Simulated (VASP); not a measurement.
# Li2MnSbO6 (I4mm) in VASP: single point with PBE

Aim: the single point of Li2MnSbO6 with PBE.

Everything below comes from runs of VASP 6.6.1. Logs are shortened: lines on timing, memory, paths and dates and some standing lists are left out, and cuts for length are marked.

## 1. The cell of the first run

The structure is tetragonal, space group I4mm (No. 107). The conventional cell has a = 4.937 Å, b = 4.937 Å, c = 7.182 Å, α = 90.00°, β = 90.00°, γ = 90.00°. Li (site symmetry 2mm) has 12 O at 2.43 to 2.58 Å and 4 Mn at 3.00 to 3.10 Å and 4 Sb at 3.02 to 3.08 Å within 3.2 Å. Within 2.2 Å of Sb (site symmetry 4mm) lie 6 O at 1.66 to 1.69 Å. Within 2.4 Å of Mn (site symmetry 4mm) lie 6 O at 1.82 to 1.95 Å. O (site symmetry 4mm) has 1 Sb at 1.68 Å and 1 Mn at 1.95 Å within 2.2 Å. O (site symmetry 4mm) has 1 Sb at 1.66 Å and 1 Mn at 1.90 Å and 4 O at 2.26 Å within 2.3 Å. O (site symmetry m) has 1 Sb at 1.69 Å and 1 Mn at 1.82 Å and 7 O at 2.26 to 2.56 Å and 4 Li at 2.43 to 2.58 Å within 2.6 Å.

## 2. Single point, PBE

Contents of INCAR:

```
SYSTEM = Li2MnSbO6
PREC = Accurate
ENCUT = 750
EDIFF = 1E-6
ISMEAR = -1
SIGMA = 0.1
LREAL = .FALSE.
LASPH = .TRUE.
NELM = 120
ALGO = Normal
ISIF = 2
LWAVE = .FALSE.
LCHARG = .FALSE.
GGA = PE
NBANDS = 41
GGA_COMPAT = .FALSE.
```

Contents of KPOINTS:

```
regular mesh
0
G
  8 8 8
  0 0 0
```

Contents of POSCAR:

```
Li2MnSbO6
1.0
    0.0000000000      4.9366750000      0.0000000000
    4.9366750000      0.0000000000      0.0000000000
    2.4683370000      2.4683370000     -3.5908370000
Li Sb Mn O
2 1 1 6
Direct
    0.2580000000      0.7580000000      0.4840000000
    0.7580000000      0.2580000000      0.4840000000
    0.0010000000      0.0010000000      0.9980000000
    0.4960000000      0.4960000000      0.0080000000
    0.7670000000      0.7670000000      0.4660000000
    0.2320000000      0.2320000000      0.5360000000
    0.2630000000      0.2630000000      0.9560000000
    0.2630000000      0.7810000000      0.9560000000
    0.7810000000      0.7810000000      0.9560000000
    0.7810000000      0.2630000000      0.9560000000
```

Potentials or basis: VASP PAW PBE potentials, release 64 (Li_sv, Sb, Mn_pv, O).

On the command line:

```console
cat potpaw_PBE.64/Li_sv/POTCAR potpaw_PBE.64/Sb/POTCAR potpaw_PBE.64/Mn_pv/POTCAR potpaw_PBE.64/O/POTCAR > POTCAR
mpirun -np 1 vasp_std > vasp.out
```

OUTCAR:

```text
SYSTEM = Li2MnSbO6
   PREC = Accurate
   ENCUT = 750
   EDIFF = 1E-6
   ISMEAR = -1
   LREAL = .FALSE.
   LASPH = .TRUE.
   NELM = 120
   ISIF = 2
   GGA = PE

 ion  position               nearest neighbor table
   1  0.258  0.758  0.484-   3 3.02   3 3.02   3 3.08   3 3.08
   2  0.758  0.258  0.484-   3 3.02   3 3.02   3 3.08   3 3.08
   3  0.001  0.001  0.998-   6 1.66   5 1.68   9 1.69   8 1.69  10 1.69   7 1.69   1 3.02   2 3.02
                             2 3.02   1 3.02   1 3.08   2 3.08   2 3.08   1 3.08
   4  0.496  0.496  0.008-   7 1.82   8 1.82  10 1.82   9 1.82   6 1.90   5 1.95
   5  0.767  0.767  0.466-   3 1.68   4 1.95
   6  0.232  0.232  0.536-   3 1.66   4 1.90
   7  0.263  0.263  0.956-   3 1.69   4 1.82
   8  0.263  0.781  0.956-   3 1.69   4 1.82
   9  0.781  0.781  0.956-   3 1.69   4 1.82
  10  0.781  0.263  0.956-   3 1.69   4 1.82

  LATTYP: Found a body centered tetragonal cell.
 ALAT       =     4.9366750000
 C/A-ratio  =     1.4547593269

  Lattice vectors:

 A1 = (  -2.4683370000,   2.4683380000,   3.5908370000)
 A2 = (   2.4683380000,  -2.4683370000,   3.5908370000)
 A3 = (   2.4683370000,   2.4683370000,  -3.5908370000)

Analysis of symmetry for initial positions (statically):
=====================================================================
 Subroutine PRICEL returns:
 Original cell was already a primitive cell.

 Routine SETGRP: Setting up the symmetry group for a
 body centered tetragonal supercell.

 Subroutine GETGRP returns: Found  8 space group operations
 (whereof  8 operations were pure point group operations)
 out of a pool of 16 trial point group operations.

The static configuration has the point symmetry C_4v.

Analysis of symmetry for dynamics (positions and initial velocities):
=====================================================================
 Subroutine PRICEL returns:
 Original cell was already a primitive cell.

 Routine SETGRP: Setting up the symmetry group for a
 body centered tetragonal supercell.

 Subroutine GETGRP returns: Found  8 space group operations
 (whereof  8 operations were pure point group operations)
 out of a pool of 16 trial point group operations.

The dynamic configuration has the point symmetry C_4v.

 Subroutine INISYM returns: Found  8 space group operations
[... 117 lines left out ...]
   IBRION =     -1    ionic relax: 0-MD 1-quasi-New 2-CG
   NFREE  =      0    steps in history (QN), initial steepest desc. (CG)
   ISIF   =      2    stress and relaxation
   ISYM   =      2    0-nonsym 1-usesym 2-fastsym
   POTIM  = 0.5000    time-step for ionic-motion
   TEBEG  =    0.0;   TEEND  =   0.0 temperature during run
   PSTRESS=    0.0 pullay stress
   NELECT =      60.0000    total number of electrons
   NUPDOWN=      -1.0000    fix difference up-down
   EMIN   =  10.00;   EMAX   =-10.00  energy-range for DOS
   EFERMI =   0.00;   METHOD = LEGACY
   ISMEAR =    -1;   SIGMA  =   0.10  broadening in eV -4-tet -1-fermi 0-gaus
   EFERMI_NEDOS =   21; number of points for ismear=-14 and -15
   IALGO  =     38    algorithm
   IMIX   =      4    mixing-type and parameters
     AMIX     =   0.40;   BMIX     =  1.00
     AMIX_MAG =   1.60;   BMIX_MAG =  1.00
  volume/ion in A,a.u.               =       8.75        59.06
  Fermi-wavevector in a.u.,A,eV,Ry     =   1.443567  2.727946 28.352992  2.083886
  Thomas-Fermi vector in A             =   2.561960
   LORBIT       =      0    0 simple, 1 ext, 2 COOP (PROOUT), +10 PAW based schemes
   GGA     = PE    functional components
   LHFCALC =     F    Hartree Fock is set to
   AEXX    =    0.0000 exact exchange contribution
   IVDW    =     0    specifies the selected vdW correction
   LEPSILON=     F    determine dielectric tensor
   LRPA    =     F    only Hartree local field effects (RPA)
 non-spin polarized calculation
  energy-cutoff  :      750.00
  volume of cell :       87.51
 maximum number of plane-waves:      4104
 NGX is ok and might be reduce to    48

 number of electron      60.0000002 magnetization

 Free energy of the ion-electron system (eV)
  ---------------------------------------------------
  ext. energy  EPLUGINS =         0.00000000
  ---------------------------------------------------
  free energy    TOTEN  =       -49.33238604 eV

  energy without entropy =      -49.12724973  energy(sigma->0) =      -49.22981788

 E-fermi :   6.2205     XC(G=0): -11.3563

 val. band max:        6.2070671793   @ k =   0.3750   0.0000   0.0000
 cond. band min:       6.2401694979   @ k =  -0.1250   0.0000   0.1250
 fundamental gap:      0.0331023186
 Fermi energy:         6.2204603696

 k-point     1 :       0.0000    0.0000    0.0000
  band No.  band energies     occupation
      1     -43.1884      2.00000
      2     -43.1884      2.00000
      3     -43.1145      2.00000
      4     -39.1996      2.00000
      5     -39.1955      2.00000
      6     -16.1135      2.00000
[... 1045 lines left out ...]
     40      17.3525      0.00000
     41      17.5445      0.00000

 [... further k-points ...]

------------------------ aborting loop because EDIFF is reached ----------------------------------------

  FORCE on cell =-STRESS in cart. coord.  units (eV):
  Direction    XX          YY          ZZ          XY          YZ          ZX
  --------------------------------------------------------------------------------------
  -------------------------------------------------------------------------------------
  Total       52.6437716     52.6437716     53.4126544      0.0000000      0.0000074      0.0000074
  in kB      963.8130750    963.8130750    977.8899395      0.0000000      0.0001362      0.0001362
  external PRESSURE =     968.5053632 kB  Pullay stress =       0.0000000 kB

 VOLUME and BASIS-vectors are now :
 -----------------------------------------------------------------------------
  energy-cutoff  :      750.00
  volume of cell :       87.51
      direct lattice vectors                 reciprocal lattice vectors
     0.000000000  4.936675000  0.000000000     0.000000000  0.202565492  0.139243274
     4.936675000  0.000000000  0.000000000     0.202565492  0.000000000  0.139243274
     2.468337000  2.468337000 -3.590837000     0.000000000  0.000000000 -0.278486604

 POSITION                                       TOTAL-FORCE (eV/Angst)
 -----------------------------------------------------------------------------------
      4.93667      2.46834     -1.73797        -0.000000     -0.000000     -0.339883
      2.46834      4.93667     -1.73797        -0.000000     -0.000000     -0.339883
      2.46834      2.46834     -3.58366        -0.000001     -0.000001     -6.604578
      2.46834      2.46834     -0.02873         0.000000      0.000000      0.881030
      4.93667      4.93667     -1.67333        -0.000002     -0.000002    -13.301833
      2.46834      2.46834     -1.92469         0.000003      0.000003     19.896553
      3.65808      3.65808     -3.43284        10.088899     10.088899     -0.047852
      6.21527      3.65808     -3.43284       -10.088899     10.088899     -0.047852
      6.21527      6.21527     -3.43284       -10.088899    -10.088899     -0.047852
      3.65808      6.21527     -3.43284        10.088899    -10.088899     -0.047852
 -----------------------------------------------------------------------------------
    total drift:                               -0.000007     -0.000007     -0.000769

  FREE ENERGIE OF THE ION-ELECTRON SYSTEM (eV)
  ---------------------------------------------------
  free  energy   TOTEN  =       -49.3323860351 eV

  energy  without entropy=      -49.1272497322  energy(sigma->0) =      -49.22981788
```

OSZICAR:

```text
N       E                     dE             d eps       ncg     rms          rms(c)
DAV:   1     0.807679732381E+03    0.80768E+03   -0.38239E+04  4838   0.208E+03
DAV:   2     0.967798919149E+01   -0.79800E+03   -0.74231E+03  5406   0.534E+02
DAV:   3    -0.676190042843E+02   -0.77297E+02   -0.76345E+02  5931   0.171E+02
DAV:   4    -0.717047416999E+02   -0.40857E+01   -0.40519E+01  8203   0.294E+01
DAV:   5    -0.718497915053E+02   -0.14505E+00   -0.14484E+00  6213   0.474E+00    0.471E+01
DAV:   6    -0.799292632438E+02   -0.80795E+01   -0.36867E+02  5500   0.972E+01    0.867E+01
DAV:   7    -0.505102379339E+02    0.29419E+02   -0.65895E+01  5372   0.112E+02    0.170E+01
DAV:   8    -0.494161290111E+02    0.10941E+01   -0.95393E+00  5697   0.199E+01    0.871E+00
DAV:   9    -0.495375967987E+02   -0.12147E+00   -0.25171E+00  5808   0.125E+01    0.675E+00
DAV:  10    -0.494082385357E+02    0.12936E+00   -0.18977E+00  5568   0.102E+01    0.421E+00
DAV:  11    -0.493329808391E+02    0.75258E-01   -0.48069E-01  6179   0.475E+00    0.107E+00
DAV:  12    -0.493353583513E+02   -0.23775E-02   -0.38506E-02  6025   0.139E+00    0.125E+00
DAV:  13    -0.493331794760E+02    0.21789E-02   -0.53709E-03  5856   0.548E-01    0.695E-01
DAV:  14    -0.493323716229E+02    0.80785E-03   -0.35387E-03  6868   0.400E-01    0.166E-01
DAV:  15    -0.493323995877E+02   -0.27965E-04   -0.21355E-04  5833   0.103E-01    0.128E-01
DAV:  16    -0.493323893951E+02    0.10193E-04   -0.27991E-05  6107   0.395E-02    0.665E-02
DAV:  17    -0.493323865275E+02    0.28676E-05   -0.72705E-06  5592   0.176E-02    0.231E-02
DAV:  18    -0.493323860351E+02    0.49233E-06   -0.15422E-06  3825   0.728E-03
   1 F= -.49332386E+02 E0= -.49229818E+02  d E =-.205136E+00
```

Run time: 8.2 min. Hardware: 1 thread of Intel Xeon (Emerald Rapids), shared host; peak memory 0.55 GiB.

Results:

- Free energy: -49.3324 eV
- Pressure: 96.9 GPa
- Largest force: 19.897 eV/Å
- Band gap on the k mesh: zero (bands 30 and 31 overlap by 0.53 eV)

Forces on the atoms (eV/Å):
```
Li    0.000   0.000  -0.340
Li    0.000   0.000  -0.340
Sb    0.000   0.000  -6.605
Mn    0.000   0.000   0.881
O     0.000   0.000 -13.302
O     0.000   0.000  19.897
O    10.089  10.089  -0.048
O   -10.089  10.089  -0.048
O   -10.089 -10.089  -0.048
O    10.089 -10.089  -0.048
```

Levels at points of the mesh, in eV from the Fermi level:
| k point | band 26 | band 27 | band 28 | band 29 | band 30 | band 31 | band 32 | band 33 | band 34 | band 35 |
| --- | --- | --- | --- | --- | --- | --- | --- | --- | --- | --- |
| (0.00, 0.00, 0.00) | -2.08 | -0.56 | -0.56 | -0.42 | -0.37 | -0.25 | -0.25 | 3.13 | 3.74 | 5.78 |
| (0.50, 0.00, 0.00) | -1.63 | -1.11 | -1.01 | -0.99 | -0.18 | 0.04 | 0.18 | 2.13 | 2.80 | 7.72 |
| (0.50, 0.50, 0.00) | -2.57 | -2.06 | -1.97 | -0.56 | -0.26 | 0.65 | 0.82 | 1.65 | 3.35 | 7.55 |
| (0.00, 0.00, 0.50) | -2.66 | -2.05 | -2.05 | -0.39 | -0.38 | 0.65 | 0.65 | 1.35 | 3.75 | 7.53 |

Caveat: the cell stands under pressure; spin-orbit coupling is left out, which moves the levels of the heavy elements; the run has no spin polarisation; semilocal functionals often make such compounds metallic where correlation or magnetic order opens a gap, which also shifts bond lengths; forces of over 1 eV/Å act on the atoms, so gaps and moduli don't describe the material at rest.

The gap in the log of VASP goes by the Fermi energy; the results here count the filled bands.